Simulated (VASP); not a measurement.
# SiO2 (P2_13) in VASP: electric field gradients with r2SCAN

Aim: the electric field gradients of SiO2 with r2SCAN.

Program: VASP 6.6.1. These are calculated values, not measurements. Logs are shortened: lines on timing, memory, paths and dates and some standing lists are left out, and cuts for length are marked.

### 1 The cell of the first run

It takes space group P2_13 (No. 198, cubic). The conventional cell has a = 7.160 Å, b = 7.160 Å, c = 7.160 Å, α = 90.00°, β = 90.00°, γ = 90.00°. Within 2.1 Å of Si (site symmetry 3) lie 4 O at 1.61 to 1.62 Å. Within 2.1 Å of Si (site symmetry 3) lie 4 O at 1.61 to 1.62 Å. Within 2.1 Å of O (site symmetry 3) lie 2 Si at 1.61 Å. O (site symmetry 1) has 2 Si at 1.62 Å within 2.2 Å.

### 2 Electric field gradients, r2SCAN

POSCAR reads:

```
SiO2
1.0
    7.1600000000      0.0000000000      0.0000000000
    0.0000000000      7.1600000000      0.0000000000
    0.0000000000      0.0000000000      7.1600000000
Si O
8 16
Direct
    0.2807082821      0.2807082821      0.2807082821
    0.2192917179      0.7192917179      0.7807082821
    0.7807082821      0.2192917179      0.7192917179
    0.7192917179      0.7807082821      0.2192917179
    1.0205837188      1.0205837188      1.0205837188
    0.4794162812     -0.0205837188      0.5205837188
    0.5205837188      0.4794162812     -0.0205837188
   -0.0205837188      0.5205837188      0.4794162812
    0.1505389581      0.1505389581      0.1505389581
    0.3494610419      0.8494610419      0.6505389581
    0.6505389581      0.3494610419      0.8494610419
    0.8494610419      0.6505389581      0.3494610419
    0.6398190185      0.6615813720      0.0434329365
    0.8601809815      0.3384186280      0.5434329365
    0.1398190185      0.8384186280      0.9565670635
    0.3601809815      0.1615813720      0.4565670635
    0.0434329365      0.6398190185      0.6615813720
    0.5434329365      0.8601809815      0.3384186280
    0.9565670635      0.1398190185      0.8384186280
    0.4565670635      0.3601809815      0.1615813720
    0.6615813720      0.0434329365      0.6398190185
    0.3384186280      0.5434329365      0.8601809815
    0.8384186280      0.9565670635      0.1398190185
    0.1615813720      0.4565670635      0.3601809815
```

INCAR.step1 reads:

```
PREC = Accurate
ENCUT = 520
ISMEAR = -1
SIGMA = 0.02
LREAL = Auto
LASPH = T
NELM = 60
NBANDS = 82
GGA = PE
ALGO = Normal
EDIFF = 1E-4
LWAVE = T
LCHARG = F
```

INCAR.step2 reads:

```
PREC = Accurate
ENCUT = 520
EDIFF = 1E-8
ISMEAR = -1
SIGMA = 0.02
LREAL = Auto
LASPH = T
NELM = 60
ALGO = Normal
ISIF = 2
LWAVE = F
LCHARG = F
METAGGA = R2SCAN
LMIXTAU = T
LEFG = T
NBANDS = 82
ISTART = 1
```

KPOINTS reads:

```
Automatic mesh
0
Gamma
  4 4 4
```

Potentials or basis: VASP PAW PBE potentials, release 64 (Si, O).

The run is started by

```
$ cat potpaw_PBE.64/Si/POTCAR potpaw_PBE.64/O/POTCAR > POTCAR
$ cp INCAR.step1 INCAR
$ mpirun -np 1 vasp_std > vasp.out
$ cp INCAR.step2 INCAR
$ mpirun -np 1 vasp_std > vasp.out
```

OUTCAR:

```text
PREC = Accurate
   ENCUT = 520
   EDIFF = 1E-8
   ISMEAR = -1
   LREAL = Auto
   LASPH = T
   NELM = 60
   ISIF = 2
   METAGGA = R2SCAN
   ISTART = 1

 ion  position               nearest neighbor table
   1  0.281  0.281  0.281-   9 1.61  16 1.62  20 1.62  24 1.62   7 3.10   8 3.10   6 3.10
   2  0.219  0.719  0.781-  10 1.61  15 1.62  17 1.62  22 1.62   7 3.10   8 3.10   5 3.10
   3  0.781  0.219  0.719-  11 1.61  14 1.62  19 1.62  21 1.62   6 3.10   8 3.10   5 3.10
   4  0.719  0.781  0.219-  12 1.61  13 1.62  18 1.62  23 1.62   6 3.10   7 3.10   5 3.10
   5  0.021  0.021  0.021-   9 1.61  15 1.62  19 1.62  23 1.62   3 3.10   4 3.10   2 3.10
   6  0.479  0.979  0.521-  10 1.61  16 1.62  18 1.62  21 1.62   3 3.10   4 3.10   1 3.10
   7  0.521  0.479  0.979-  11 1.61  13 1.62  20 1.62  22 1.62   2 3.10   4 3.10   1 3.10
   8  0.979  0.521  0.479-  12 1.61  14 1.62  17 1.62  24 1.62   2 3.10   3 3.10   1 3.10
   9  0.151  0.151  0.151-   5 1.61   1 1.61
  10  0.349  0.849  0.651-   6 1.61   2 1.61
  11  0.651  0.349  0.849-   7 1.61   3 1.61
  12  0.849  0.651  0.349-   8 1.61   4 1.61
  13  0.640  0.662  0.043-   4 1.62   7 1.62
  14  0.860  0.338  0.543-   3 1.62   8 1.62
[... 8 lines left out ...]
  23  0.838  0.957  0.140-   4 1.62   5 1.62
  24  0.162  0.457  0.360-   1 1.62   8 1.62

  LATTYP: Found a simple cubic cell.
 ALAT       =     7.1600000000

  Lattice vectors:

 A1 = (   7.1600000000,   0.0000000000,   0.0000000000)
 A2 = (   0.0000000000,   7.1600000000,   0.0000000000)
 A3 = (   0.0000000000,   0.0000000000,   7.1600000000)

Analysis of symmetry for initial positions (statically):
=====================================================================
 Subroutine PRICEL returns:
 Original cell was already a primitive cell.

 Routine SETGRP: Setting up the symmetry group for a
 simple cubic supercell.

 Subroutine GETGRP returns: Found 12 space group operations
 (whereof  3 operations were pure point group operations)
 out of a pool of 48 trial point group operations.

The static configuration has the point symmetry C_3 .
 The point group associated with its full space group is T   .

Analysis of symmetry for dynamics (positions and initial velocities):
=====================================================================
 Subroutine PRICEL returns:
[... 1066 lines left out ...]

  FORCE on cell =-STRESS in cart. coord.  units (eV):
  Direction    XX          YY          ZZ          XY          YZ          ZX
  --------------------------------------------------------------------------------------
  -------------------------------------------------------------------------------------
  Total       -7.7352619     -7.7352619     -7.7352619     -0.0000000     -0.0000000     -0.0000000
  in kB      -33.7634283    -33.7634283    -33.7634283     -0.0000000     -0.0000000     -0.0000000
  external PRESSURE =     -33.7634283 kB  Pullay stress =       0.0000000 kB

 VOLUME and BASIS-vectors are now :
 -----------------------------------------------------------------------------
  energy-cutoff  :      520.00
  volume of cell :      367.06
      direct lattice vectors                 reciprocal lattice vectors
     7.160000000  0.000000000  0.000000000     0.139664804  0.000000000  0.000000000
     0.000000000  7.160000000  0.000000000     0.000000000  0.139664804  0.000000000
     0.000000000  0.000000000  7.160000000     0.000000000  0.000000000  0.139664804

 POSITION                                       TOTAL-FORCE (eV/Angst)
 -----------------------------------------------------------------------------------
      2.00987      2.00987      2.00987         0.028338      0.028338      0.028338
      1.57013      5.15013      5.58987        -0.028338     -0.028338      0.028338
      5.58987      1.57013      5.15013         0.028338     -0.028338     -0.028338
      5.15013      5.58987      1.57013        -0.028338      0.028338     -0.028338
      0.14738      0.14738      0.14738         0.019776      0.019776      0.019776
      3.43262      7.01262      3.72738        -0.019776     -0.019776      0.019776
[... 16 lines left out ...]
      6.00308      6.84902      1.00110         0.115451     -0.207681     -0.091548
      1.15692      3.26902      2.57890        -0.115451     -0.207681      0.091548
 -----------------------------------------------------------------------------------
    total drift:                                0.000000      0.000001      0.000000

  FREE ENERGIE OF THE ION-ELECTRON SYSTEM (eV)
  ---------------------------------------------------
  free  energy   TOTEN  =      -238.1903980462 eV

  energy  without entropy=     -238.1903980462  energy(sigma->0) =     -238.19039805

 Electric field gradients (V/A^2)
---------------------------------------------------------------------
 ion       V_xx      V_yy      V_zz      V_xy      V_xz      V_yz
---------------------------------------------------------------------
   1       0.000     0.000     0.000     1.950     1.950     1.950
   2       0.000     0.000     0.000     1.950    -1.950    -1.950
   3       0.000    -0.000     0.000    -1.950    -1.950     1.950
   4       0.000     0.000     0.000    -1.950     1.950    -1.950
   5      -0.000    -0.000     0.000    -0.805    -0.805    -0.805
   6      -0.000    -0.000     0.000    -0.805     0.805     0.805
[... 16 lines left out ...]
  23      19.274     2.322   -21.597    48.758   -48.461   -33.325
  24      19.274     2.322   -21.597   -48.758   -48.461    33.325
---------------------------------------------------------------------

 Electric field gradients after diagonalization (V/A^2)
 (convention: |V_zz| > |V_xx| > |V_yy|)
----------------------------------------------------------------------
 ion       V_xx      V_yy      V_zz     asymmetry (V_yy - V_xx)/ V_zz
----------------------------------------------------------------------
   1      -1.950    -1.950     3.900       0.000
   2      -1.950    -1.950     3.900       0.000
   3      -1.950    -1.950     3.900       0.000
   4      -1.950    -1.950     3.900       0.000
   5       0.805     0.805    -1.610       0.000
   6       0.805     0.805    -1.610       0.000
[... 16 lines left out ...]
  23     -53.783   -37.050    90.833       0.184
  24     -53.783   -37.050    90.833       0.184
----------------------------------------------------------------------

           NMR quadrupolar parameters

 Cq : quadrupolar parameter    Cq=e*Q*V_zz/h
 eta: asymmetry parameters     (V_yy - V_xx)/ V_zz
 Q  : nuclear electric quadrupole moment in mb (millibarn)
----------------------------------------------------------------------
 ion       Cq(MHz)       eta       Q (mb)
----------------------------------------------------------------------
   1       0.009       0.000       1.000
   2       0.009       0.000       1.000
   3       0.009       0.000       1.000
   4       0.009       0.000       1.000
   5      -0.004       0.000       1.000
   6      -0.004       0.000       1.000
[... 16 lines left out ...]
  23       0.220       0.184       1.000
  24       0.220       0.184       1.000
----------------------------------------------------------------------
```

OUTCAR.step1:

```text
PREC = Accurate
   ENCUT = 520
   ISMEAR = -1
   LREAL = Auto
   LASPH = T
   NELM = 60
[... 1146 lines left out ...]
      0.14738      0.14738      0.14738         0.005611      0.005611      0.005611
      3.43262      7.01262      3.72738        -0.005611     -0.005611      0.005611
[... 16 lines left out ...]
      6.00308      6.84902      1.00110        -0.013600      0.013840      0.000550
      1.15692      3.26902      2.57890         0.013600      0.013840     -0.000550
 -----------------------------------------------------------------------------------
    total drift:                                0.000000      0.000001     -0.000000

  FREE ENERGIE OF THE ION-ELECTRON SYSTEM (eV)
  ---------------------------------------------------
  free  energy   TOTEN  =      -189.8306991494 eV

  energy  without entropy=     -189.8306991493  energy(sigma->0) =     -189.83069915
```

Wall time 17 min (1 thread of Intel Xeon 6975P-C (Granite Rapids), shared host); peak memory 0.5 GiB.

Results:

```yaml
Free_energy: -238.1904 eV
Pressure: -3.4 GPa
Largest_force: 0.255 eV/Å
Band_gap_on_the_k_mesh: 6.29 eV
Largest_electric_field_gradient_by_atom: Si +3.9, -1.6 (each value once); O +99.0, +90.8 (each value once) V/Å²
```

Forces in eV/Å, atoms in the order of the input:
```
Si   0.028  0.028  0.028
Si  -0.028 -0.028  0.028
Si   0.028 -0.028 -0.028
Si  -0.028  0.028 -0.028
Si   0.020  0.020  0.020
Si  -0.020 -0.020  0.020
Si   0.020 -0.020 -0.020
Si  -0.020  0.020 -0.020
O    0.020  0.020  0.020
O   -0.020 -0.020  0.020
O    0.020 -0.020 -0.020
O   -0.020  0.020 -0.020
O   -0.092 -0.115  0.208
O    0.092  0.115  0.208
O   -0.092  0.115 -0.208
O    0.092 -0.115 -0.208
O    0.208 -0.092 -0.115
O    0.208  0.092  0.115
O   -0.208 -0.092  0.115
O   -0.208  0.092 -0.115
O   -0.115  0.208 -0.092
O    0.115  0.208  0.092
O    0.115 -0.208 -0.092
O   -0.115 -0.208  0.092
```

Electric field gradients, principal values (V/Å²):
```tsv
atom	least	middle	greatest (by size)
1 Si	-1.950	-1.950	3.900
2 Si	-1.950	-1.950	3.900
3 Si	-1.950	-1.950	3.900
4 Si	-1.950	-1.950	3.900
5 Si	0.805	0.805	-1.610
6 Si	0.805	0.805	-1.610
7 Si	0.805	0.805	-1.610
8 Si	0.805	0.805	-1.610
9 O	-49.481	-49.481	98.962
10 O	-49.481	-49.481	98.962
11 O	-49.481	-49.481	98.962
12 O	-49.481	-49.481	98.962
13 O	-37.050	-53.783	90.833
14 O	-37.050	-53.783	90.833
15 O	-37.050	-53.783	90.833
16 O	-37.050	-53.783	90.833
17 O	-37.050	-53.783	90.833
18 O	-37.050	-53.783	90.833
19 O	-37.050	-53.783	90.833
20 O	-37.050	-53.783	90.833
21 O	-37.050	-53.783	90.833
22 O	-37.050	-53.783	90.833
23 O	-37.050	-53.783	90.833
24 O	-37.050	-53.783	90.833
```

Caveat: the cell stands under tension; without QUAD_EFG the Cq values of the log hold for a quadrupole moment of 1 mb, not for the nuclei; the PAW data sets were made with another functional, which shifts forces and pressure a little. A k mesh can miss the band edges.
